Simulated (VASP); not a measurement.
# GaN (I4/mmm) in VASP: single point with r2SCAN

Aim: the single point of GaN with r2SCAN.

All numbers are computed with VASP 6.6.1; they aren't measurements. Logs are shortened: lines on timing, memory, paths and dates and some standing lists are left out, and cuts for length are marked.

## 1. The cell of the first run

It takes space group I4/mmm (No. 139, tetragonal). Conventional cell: a = 2.982 Å, b = 2.982 Å, c = 4.049 Å, α = 90.00°, β = 90.00°, γ = 90.00°. Ga (site symmetry 4/mmm) has 6 N at 2.02 to 2.11 Å within 2.7 Å. N (site symmetry 4/mmm) has 6 Ga at 2.02 to 2.11 Å within 2.7 Å.

## 2. Single point, r2SCAN (uniaxial x strain -4.0%)

File POSCAR:

```
GaN
1.0
    0.0000000000      2.1085153689      2.1085153689
    2.0245964573      0.0000000000      2.1085153689
    2.0245964573      2.1085153689      0.0000000000
Ga N
1 1
Direct
    0.5000000000      0.5000000000      0.5000000000
    0.0000000000      0.0000000000      0.0000000000
```

File INCAR.step1:

```
ALGO = Normal
EDIFF = 1E-5
ENCUT = 1460
GGA = PE
GGA_COMPAT = F
ISMEAR = 0
LASPH = T
LCHARG = F
LREAL = F
LWAVE = T
NBANDS = 16
NELM = 120
PREC = Accurate
SIGMA = 0.01
```

File INCAR.step2:

```
ALGO = Normal
EDIFF = 1E-6
ENCUT = 1460
GGA_COMPAT = F
ISIF = 2
ISMEAR = 0
ISTART = 1
LASPH = T
LCHARG = T
LELF = T
LMIXTAU = T
LREAL = F
LVHAR = T
LWAVE = F
METAGGA = R2SCAN
NBANDS = 16
NELM = 120
PREC = Accurate
SIGMA = 0.01
```

File KPOINTS:

```
k-points
0
Gamma
  10 10 10
```

Potentials or basis: VASP PAW PBE potentials, release 64 (Ga_d, N_h).

The run is started by

```bash
$ cat potpaw_PBE.64/Ga_d/POTCAR potpaw_PBE.64/N_h/POTCAR > POTCAR
$ cp INCAR.step1 INCAR
$ mpirun -np 1 vasp_std > vasp.out
$ cp INCAR.step2 INCAR
$ mpirun -np 1 vasp_std > vasp.out
```

OUTCAR:

```text
EDIFF = 1E-6
   ENCUT = 1460
   ISIF = 2
   ISMEAR = 0
   ISTART = 1
   LASPH = T
   LREAL = F
   METAGGA = R2SCAN
   NELM = 120
   PREC = Accurate

 ion  position               nearest neighbor table
   1  0.500  0.500  0.500-   2 2.02   2 2.02   2 2.11   2 2.11   2 2.11   2 2.11
   2  0.000  0.000  0.000-   1 2.02   1 2.02   1 2.11   1 2.11   1 2.11   1 2.11

  LATTYP: Found a body centered tetragonal cell.
 ALAT       =     2.9818910312
 C/A-ratio  =     1.3579278626

  Lattice vectors:

 A1 = (  -2.0245964573,   0.0000000000,  -2.1085153689)
 A2 = (  -2.0245964573,   0.0000000000,   2.1085153689)
 A3 = (   2.0245964573,   2.1085153689,   0.0000000000)

Analysis of symmetry for initial positions (statically):
=====================================================================
 Subroutine PRICEL returns:
 Original cell was already a primitive cell.

 Routine SETGRP: Setting up the symmetry group for a
 body centered tetragonal supercell.

 Subroutine GETGRP returns: Found 16 space group operations
 (whereof 16 operations were pure point group operations)
 out of a pool of 16 trial point group operations.

The static configuration has the point symmetry D_4h.

Analysis of symmetry for dynamics (positions and initial velocities):
=====================================================================
 Subroutine PRICEL returns:
 Original cell was already a primitive cell.

 Routine SETGRP: Setting up the symmetry group for a
 body centered tetragonal supercell.

 Subroutine GETGRP returns: Found 16 space group operations
 (whereof 16 operations were pure point group operations)
 out of a pool of 16 trial point group operations.

The dynamic configuration has the point symmetry D_4h.

 Subroutine INISYM returns: Found 16 space group operations
 (whereof 16 operations are pure point group operations),
 and found     1 'primitive' translations

----------------------------------------------------------------------------------------

                                     Primitive cell

  volume of cell :      18.0021

  direct lattice vectors                    reciprocal lattice vectors
     0.000000000  2.108515369  2.108515369    -0.246962795  0.237133676  0.237133676
     2.024596457  0.000000000  2.108515369     0.246962795 -0.237133676  0.237133676
     2.024596457  2.108515369  0.000000000     0.246962795  0.237133676 -0.237133676

  length of vectors
     2.981891031  2.923153755  2.923153755     0.416479751  0.416479751  0.416479751

  position of ions in fractional coordinates (direct lattice)
     0.500000000  0.500000000  0.500000000
     0.000000000  0.000000000  0.000000000

  ion indices of the primitive-cell ions
   primitive index   ion index
                 1           1
                 2           2

----------------------------------------------------------------------------------------

 KPOINTS: k-points

Automatic generation of k-mesh.
 Grid dimensions read from file:
 generate k-points for:   10   10   10

 Generating k-lattice:

  Cartesian coordinates                     Fractional coordinates (reciprocal lattice)
    -0.024696280  0.023713368  0.023713368     0.100000000  0.000000000  0.000000000
     0.024696280 -0.023713368  0.023713368     0.000000000  0.100000000  0.000000000
     0.024696280  0.023713368 -0.023713368     0.000000000  0.000000000  0.100000000

  Length of vectors
     0.041647975  0.041647975  0.041647975

  Shift w.r.t. Gamma in fractional coordinates (k-lattice)
     0.000000000  0.000000000  0.000000000

 Subroutine IBZKPT returns following result:
 ===========================================

 Found    102 irreducible k-points:

 Following reciprocal coordinates:
            Coordinates               Weight
  0.000000  0.000000  0.000000      1.000000
  0.100000  0.000000  0.000000      8.000000
  0.200000  0.000000  0.000000      8.000000
  0.300000 -0.000000 -0.000000      8.000000
  0.400000  0.000000  0.000000      8.000000
  0.500000  0.000000  0.000000      4.000000
[... 16 lines left out ...]
  0.300000  0.300000  0.000000      4.000000
  0.400000  0.300000  0.000000     16.000000
 [... further k-points ...]
   k-points           NKPTS =    102   k-points in BZ     NKDIM =    102   number of bands    NBANDS=     16
   number of dos      NEDOS =    301   number of ions     NIONS =      2
   total plane-waves  NPLWV =  51840
   dimension x,y,z NGX =    40 NGY =   36 NGZ =   36
   dimension x,y,z NGXF=    80 NGYF=   72 NGZF=   72
   ions per type =               1   1
   NGX,Y,Z   is equivalent  to a cutoff of  22.30, 20.47, 20.47 a.u.
   NGXF,Y,Z  is equivalent  to a cutoff of  44.60, 40.95, 40.95 a.u.
 SYSTEM =  unknown system
   PREC   = accura    normal or accurate (medium, high low for compatibility)
   ISTART =      1    job   : 0-new  1-cont  2-samecut
   ICHARG =      0    charge: 1-file 2-atom 10-const
   ISPIN  =      1    spin polarized calculation?
   LNONCOLLINEAR =      F non collinear calculations
   LSORBIT =      F    spin-orbit coupling
   LASPH  =      T    aspherical Exc in radial PAW
   ENCUT  = 1460.0 eV 107.31 Ry   10.36 a.u.   9.29  9.11  9.11*2*pi/ulx,y,z
   NELM   =    120;   NELMIN=  2; NELMDL=  0     # of ELM steps
   EDIFF  = 0.1E-05   stopping-criterion for ELM
   LREAL  =      F    real-space projection
   EDIFFG = 0.1E-04   stopping-criterion for IOM
   NSW    =      0    number of steps for IOM
   IBRION =     -1    ionic relax: 0-MD 1-quasi-New 2-CG
   NFREE  =      0    steps in history (QN), initial steepest desc. (CG)
   ISIF   =      2    stress and relaxation
   ISYM   =      2    0-nonsym 1-usesym 2-fastsym
   POTIM  = 0.5000    time-step for ionic-motion
   TEBEG  =    0.0;   TEEND  =   0.0 temperature during run
   PSTRESS=    0.0 pullay stress
   NELECT =      18.0000    total number of electrons
   NUPDOWN=      -1.0000    fix difference up-down
   EMIN   =  10.00;   EMAX   =-10.00  energy-range for DOS
   EFERMI =   0.00;   METHOD = LEGACY
   ISMEAR =     0;   SIGMA  =   0.01  broadening in eV -4-tet -1-fermi 0-gaus
   EFERMI_NEDOS =   21; number of points for ismear=-14 and -15
   IALGO  =     38    algorithm
   IMIX   =      4    mixing-type and parameters
     AMIX     =   0.40;   BMIX     =  1.00
     AMIX_MAG =   1.60;   BMIX_MAG =  1.00
  volume/ion in A,a.u.               =       9.00        60.74
  Fermi-wavevector in a.u.,A,eV,Ry     =   1.637036  3.093550 36.462091  2.679888
  Thomas-Fermi vector in A             =   2.728243
   LORBIT       =      0    0 simple, 1 ext, 2 COOP (PROOUT), +10 PAW based schemes
   METAGGA = R2SCAN    functional components
   LHFCALC =     F    Hartree Fock is set to
   AEXX    =    0.0000 exact exchange contribution
   IVDW    =     0    specifies the selected vdW correction
   LEPSILON=     F    determine dielectric tensor
   LRPA    =     F    only Hartree local field effects (RPA)
 non-spin polarized calculation
 Gauss-broadening in eV      SIGMA  =   0.01
  energy-cutoff  :     1460.00
  volume of cell :       18.00
 maximum number of plane-waves:      2312
 NGX is ok and might be reduce to    40

 number of electron      18.0000000 magnetization

 Free energy of the ion-electron system (eV)
  ---------------------------------------------------
  ext. energy  EPLUGINS =         0.00000000
  ---------------------------------------------------
  free energy    TOTEN  =       -20.93252133 eV

  energy without entropy =      -20.93252133  energy(sigma->0) =      -20.93252133

 E-fermi :   8.7280     XC(G=0): -14.4704

 val. band max:        8.6470740276   @ k =  -0.2000   0.2000   0.0000
 cond. band min:       9.8158890762   @ k =   0.0000   0.5000   0.5000
 fundamental gap:      1.1688150486
 Fermi energy:         8.7279761011

 k-point     1 :       0.0000    0.0000    0.0000
  band No.  band energies     occupation
      1      -9.9310      2.00000
      2      -5.7304      2.00000
      3      -5.7304      2.00000
      4      -5.7085      2.00000
      5      -5.6753      2.00000
      6      -5.6125      2.00000
[... 8 lines left out ...]
     15      25.6909      0.00000
     16      26.0664      0.00000

 k-point     2 :       0.1000    0.0000    0.0000
  band No.  band energies     occupation
      1      -9.7252      2.00000
      2      -5.7349      2.00000
      3      -5.7273      2.00000
      4      -5.7037      2.00000
      5      -5.6804      2.00000
      6      -5.6332      2.00000
[... 8 lines left out ...]
     15      25.7349      0.00000
     16      26.8550      0.00000

 k-point     3 :       0.2000    0.0000    0.0000
  band No.  band energies     occupation
      1      -9.1290      2.00000
      2      -5.7840      2.00000
      3      -5.7620      2.00000
      4      -5.7424      2.00000
      5      -5.6279      2.00000
      6      -5.6218      2.00000
[... 8 lines left out ...]
     15      26.9006      0.00000
     16      27.1542      0.00000

 k-point     4 :       0.3000   -0.0000   -0.0000
  band No.  band energies     occupation
      1      -8.2230      2.00000
      2      -5.8661      2.00000
      3      -5.8402      2.00000
      4      -5.7994      2.00000
      5      -5.5630      2.00000
      6      -5.5492      2.00000
[... 8 lines left out ...]
     15      28.8942      0.00000
     16      28.9191      0.00000
[... 324 lines left out ...]
 k-point    22 :      -0.2000    0.2000    0.0000
  band No.  band energies     occupation
      1      -8.0149      2.00000
      2      -5.8662      2.00000
      3      -5.8558      2.00000
      4      -5.7772      2.00000
      5      -5.6030      2.00000
      6      -5.3745      2.00000
[... 8 lines left out ...]
     15      29.1185      0.00000
     16      31.4835      0.00000

 k-point    23 :       0.3000    0.3000    0.0000
  band No.  band energies     occupation
      1      -8.3395      2.00000
      2      -5.8551      2.00000
      3      -5.5722      2.00000
      4      -5.5517      2.00000
      5      -5.5241      2.00000
      6      -5.2389      2.00000
[... 8 lines left out ...]
     15      34.2330      0.00000
     16      35.9932      0.00000

 k-point    24 :       0.4000    0.3000    0.0000
  band No.  band energies     occupation
      1      -8.0759      2.00000
      2      -5.8698      2.00000
      3      -5.6010      2.00000
      4      -5.5366      2.00000
      5      -5.4653      2.00000
      6      -4.6510      2.00000
[... 8 lines left out ...]
     15      35.0725      0.00000
     16      36.7719      0.00000

 [... further k-points ...]

------------------------ aborting loop because EDIFF is reached ----------------------------------------

  FORCE on cell =-STRESS in cart. coord.  units (eV):
  Direction    XX          YY          ZZ          XY          YZ          ZX
  --------------------------------------------------------------------------------------
  -------------------------------------------------------------------------------------
  Total        2.2762881      1.0350138      1.0350138      0.0000000      0.0000000      0.0000000
  in kB      202.5889749     92.1159282     92.1159282      0.0000000      0.0000000      0.0000000
  external PRESSURE =     128.9402771 kB  Pullay stress =       0.0000000 kB

 VOLUME and BASIS-vectors are now :
 -----------------------------------------------------------------------------
  energy-cutoff  :     1460.00
  volume of cell :       18.00
      direct lattice vectors                 reciprocal lattice vectors
     0.000000000  2.108515369  2.108515369    -0.246962795  0.237133676  0.237133676
     2.024596457  0.000000000  2.108515369     0.246962795 -0.237133676  0.237133676
     2.024596457  2.108515369  0.000000000     0.246962795  0.237133676 -0.237133676

 POSITION                                       TOTAL-FORCE (eV/Angst)
 -----------------------------------------------------------------------------------
      2.02460      2.10852      2.10852         0.000000      0.000000      0.000000
      0.00000      0.00000      0.00000         0.000000      0.000000      0.000000
 -----------------------------------------------------------------------------------
    total drift:                                0.000000     -0.000000      0.000000

  FREE ENERGIE OF THE ION-ELECTRON SYSTEM (eV)
  ---------------------------------------------------
  free  energy   TOTEN  =       -20.9325213316 eV

  energy  without entropy=      -20.9325213316  energy(sigma->0) =      -20.93252133
```

Run time: 19 min. Hardware: 1 thread of AMD EPYC, shared host; peak memory 0.31 GiB.

What came out:

| Quantity | Value |
| --- | --- |
| Free energy | -20.9325 eV |
| Pressure | 12.9 GPa |
| Band gap on the k mesh | 1.17 eV (least direct gap 3.85 eV) |

Caveat: the cell differs from its parent crystal (uniaxial x strain -4.0%); the stress differs along the axes, from 9 to 20 GPa; the PAW data sets were made with another functional, which shifts forces and pressure a little.
